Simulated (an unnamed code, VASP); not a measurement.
**C: VASP beside the unnamed code**

```
C
1.0
     0.00000    1.78573    1.78573
     1.78573    0.00000    1.78573
     1.78573    1.78573    0.00000
C
2
Direct
  0.00000 0.00000 0.00000
  0.25000 0.25000 0.25000
```

Alike in both runs: functional PBE; k mesh 12 × 12 × 12; no spin polarisation.

The unnamed code relaxed the structure, and its values are those at the end. VASP's run is a single point on that final structure, the one shown.

|  | VASP | unnamed code |
| --- | --- | --- |
| version | VASP 6.6.1 | unnamed code |
| potentials or method | VASP PAW PBE potentials, release 64 (C), cutoff 600 eV | plane waves, PAW |
| occupations | gaussian, width 0.01 eV | fixed |
| valence electrons in the cell | 8 | 8 |

```csv
,VASP,unnamed code,unnamed code less VASP
pressure (GPa),0.0,0.0,+0.01
```
